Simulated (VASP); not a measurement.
# BP in VASP: single point with PBEsol+D3(BJ)

Aim: the single point of BP with PBEsol+D3(BJ).

Program: VASP 6.6.1. These are calculated values, not measurements. Logs are shortened: lines on timing, memory, paths and dates and some standing lists are left out, and cuts for length are marked.

### Step 1. The cell of the first run

The cell holds a slab with vacuum, 2 atoms: a = 3.156 Å, b = 3.156 Å, c = 21.320 Å, α = 90.00°, β = 90.00°, γ = 120.00°.

### Step 2. Single point, PBEsol+D3(BJ)

Contents of INCAR:

```
PREC     = Accurate       # precision mode
ENCUT    = 420            # plane-wave cutoff, eV
EDIFF    = 1E-6           # SCF threshold, eV
ISMEAR   = 0              # smearing method
SIGMA    = 0.04           # smearing width, eV
LREAL    = False          # projectors in reciprocal space
LASPH    = True           # aspherical terms in the spheres
NELM     = 120            # most SCF steps
ALGO     = Normal         # electronic algorithm
ISIF     = 2              # what is computed and relaxed
LWAVE    = False          # write WAVECAR
LCHARG   = False          # write CHGCAR
LDIPOL   = True         
IDIPOL   = 3            
DIPOL    = 0.5 0.5 0.643
GGA      = PS             # functional
IVDW     = 12             # dispersion correction
NBANDS   = 11             # bands
GGA_COMPAT= False        
NELMDL   = -8
```

Contents of KPOINTS:

```
Automatic mesh
0
Gamma
  12 12 1
```

Contents of POSCAR:

```
BP
1.0
    3.1559616296      0.0000000000      0.0000000000
   -1.5779808148      2.7331429447      0.0000000000
    0.0000000000      0.0000000000     21.3200000000
B P
1 1
Direct
    0.3333333333      0.6666666667      0.6440110460
    0.0000000000      0.0000000000      0.6424031852
```

Potentials or basis: VASP PAW PBE potentials, release 64 (B, P).

Run with:

```bash
$ cat potpaw_PBE.64/B/POTCAR potpaw_PBE.64/P/POTCAR > POTCAR
$ mpirun -np 1 vasp_std > vasp.out
```

OUTCAR:

```text
PREC = Accurate
   ENCUT = 420
   EDIFF = 1E-6
   ISMEAR = 0
   LREAL = False
   LASPH = True
   NELM = 120
   ISIF = 2
   GGA = PS
   IVDW = 12
   NELMDL = -8
 IVDW          = 12

 ion  position               nearest neighbor table
   1  0.333  0.667  0.644-   2 1.82   2 1.82   2 1.82
   2  0.000  0.000  0.642-   1 1.82   1 1.82   1 1.82

  LATTYP: Found a hexagonal cell.
 ALAT       =     3.1559616296
 C/A-ratio  =     6.7554686977

  Lattice vectors:

 A1 = (   3.1559616296,   0.0000000000,   0.0000000000)
 A2 = (  -1.5779808148,   2.7331429447,   0.0000000000)
 A3 = (   0.0000000000,   0.0000000000,  21.3200000000)

Analysis of symmetry for initial positions (statically):
=====================================================================
 Subroutine PRICEL returns:
 Original cell was already a primitive cell.

 Routine SETGRP: Setting up the symmetry group for a
 hexagonal supercell.

 Subroutine GETGRP returns: Found  6 space group operations
 (whereof  6 operations were pure point group operations)
 out of a pool of 24 trial point group operations.

The static configuration has the point symmetry C_3v.

Analysis of symmetry for dynamics (positions and initial velocities):
=====================================================================
 Subroutine PRICEL returns:
 Original cell was already a primitive cell.

 Routine SETGRP: Setting up the symmetry group for a
 hexagonal supercell.

 Subroutine GETGRP returns: Found  6 space group operations
 (whereof  6 operations were pure point group operations)
 out of a pool of 24 trial point group operations.

The dynamic configuration has the point symmetry C_3v.

 Subroutine INISYM returns: Found  6 space group operations
 (whereof  6 operations are pure point group operations),
 and found     1 'primitive' translations

----------------------------------------------------------------------------------------

                                     Primitive cell

  volume of cell :     183.8998

  direct lattice vectors                    reciprocal lattice vectors
     3.155961630  0.000000000  0.000000000     0.316860633  0.182939572  0.000000000
    -1.577980815  2.733142945  0.000000000     0.000000000  0.365879144  0.000000000
     0.000000000  0.000000000 21.320000000     0.000000000  0.000000000  0.046904315

  length of vectors
     3.155961630  3.155961630 21.320000000     0.365879144  0.365879144  0.046904315

  position of ions in fractional coordinates (direct lattice)
     0.333333333  0.666666667  0.644011046
     0.000000000  0.000000000  0.642403185

  ion indices of the primitive-cell ions
   primitive index   ion index
[... 86 lines left out ...]
   IMIX   =      4    mixing-type and parameters
     AMIX     =   0.40;   BMIX     =  1.00
     AMIX_MAG =   1.60;   BMIX_MAG =  1.00
  volume/ion in A,a.u.               =      91.95       620.51
  Fermi-wavevector in a.u.,A,eV,Ry     =   0.575764  1.088036  4.510386  0.331504
  Thomas-Fermi vector in A             =   1.617991
   LORBIT       =      0    0 simple, 1 ext, 2 COOP (PROOUT), +10 PAW based schemes
   GGA     = PS    functional components
   LHFCALC =     F    Hartree Fock is set to
   AEXX    =    0.0000 exact exchange contribution
   IVDW    =    12    specifies the selected vdW correction
   LEPSILON=     F    determine dielectric tensor
   LRPA    =     F    only Hartree local field effects (RPA)
 non-spin polarized calculation
 Gauss-broadening in eV      SIGMA  =   0.04
  energy-cutoff  :      420.00
  volume of cell :      183.90
 maximum number of plane-waves:      3615
 NGX is ok and might be reduce to    24
   NGX = 11   NGY = 11   NGZ = 71

 dipolmoment           0.000000      0.000000     -0.000000 electrons x Angstroem

 number of electron       8.0000001 magnetization

 dipolmoment           0.000000      0.000000      0.001083 electrons x Angstroem

 Free energy of the ion-electron system (eV)
  ---------------------------------------------------
  ext. energy  EPLUGINS =         0.00000000
  ---------------------------------------------------
  free energy    TOTEN  =       -12.68819252 eV

  energy without entropy =      -12.68819252  energy(sigma->0) =      -12.68819252

 E-fermi :  -3.3250     XC(G=0):  -2.0439

 val. band max:       -3.5515006468   @ k =   0.3333   0.3333   0.0000
 cond. band min:      -2.7255997495   @ k =   0.3333   0.3333   0.0000
 fundamental gap:      0.8259008973
 Fermi energy:        -3.3249525187

 k-point     1 :       0.0000    0.0000    0.0000
  band No.  band energies     occupation
      1     -17.5046      2.00000
      2      -7.9546      2.00000
      3      -5.1378      2.00000
      4      -5.1378      2.00000
      5       0.1858      0.00000
      6       1.2398      0.00000
      7       1.2398      0.00000
      8       1.3827      0.00000
      9       1.5826      0.00000
     10       2.4854      0.00000
     11       2.5346      0.00000
[... 239 lines left out ...]
 k-point    19 :       0.3333    0.3333    0.0000
  band No.  band energies     occupation
      1     -13.8618      2.00000
      2     -11.5316      2.00000
      3     -10.0835      2.00000
      4      -3.5515      2.00000
      5      -2.7256      0.00000
      6       2.7106      0.00000
      7       3.9838      0.00000
      8       5.0377      0.00000
      9       6.4109      0.00000
     10       7.4340      0.00000
     11       7.5377      0.00000

------------------------ aborting loop because EDIFF is reached ----------------------------------------

 vacuum level on the upper side and lower side of the slab       (xc-potential included)        -0.116        -0.135

 Edisp (eV)   -0.17086

 E8    (eV) :    -0.1032

  FORCE on cell =-STRESS in cart. coord.  units (eV):
  Direction    XX          YY          ZZ          XY          YZ          ZX
  --------------------------------------------------------------------------------------
  -------------------------------------------------------------------------------------
  Total       1.35241     1.35241    -0.00752     0.00000     0.00000     0.00000
  in kB      11.78247    11.78247    -0.06552     0.00000     0.00000     0.00000
  external pressure =        7.83 kB  Pullay stress =        0.00 kB

 VOLUME and BASIS-vectors are now :
 -----------------------------------------------------------------------------
  energy-cutoff  :      420.00
  volume of cell :      183.90
      direct lattice vectors                 reciprocal lattice vectors
     3.155961630  0.000000000  0.000000000     0.316860633  0.182939572  0.000000000
    -1.577980815  2.733142945  0.000000000     0.000000000  0.365879144  0.000000000
     0.000000000  0.000000000 21.320000000     0.000000000  0.000000000  0.046904315

 POSITION                                       TOTAL-FORCE (eV/Angst)
 -----------------------------------------------------------------------------------
     -0.00000      1.82210     13.73032         0.000000     -0.000000     -0.081913
      0.00000      0.00000     13.69604        -0.000000      0.000000      0.081913
 -----------------------------------------------------------------------------------
    total drift:                                0.000000     -0.000000      0.000009

  FREE ENERGIE OF THE ION-ELECTRON SYSTEM (eV)
  ---------------------------------------------------
  free  energy   TOTEN  =       -12.8590538768 eV

  energy  without entropy=      -12.8590538768  energy(sigma->0) =      -12.85905388

 vacuum level on the upper side and lower side of the slab         1.405         1.383
```

Run time: 49 s. Hardware: 1 thread of Intel Xeon 8481C, shared host; peak memory 0.27 GiB.

What came out:

```yaml
Free_energy: -12.8591 eV
Largest_force: 0.082 eV/Å
Band_gap_on_the_k_mesh: 0.83 eV
Dispersion_energy_per_atom: -0.085 eV
```

Forces on the atoms (eV/Å):
```
B    0.000  0.000 -0.082
P    0.000  0.000  0.082
```

Levels at points of the mesh, in eV from the valence-band top:
```csv
k point,band 2,band 3,band 4,band 5,band 6,band 7
"(0.00, 0.00, 0.00)",-4.40,-1.59,-1.59,3.74,4.79,4.79
"(0.50, 0.00, 0.00)",-8.51,-3.68,-1.13,1.40,2.98,7.95
```

Caveat: the PAW data sets were made with another functional, which shifts forces and pressure a little.
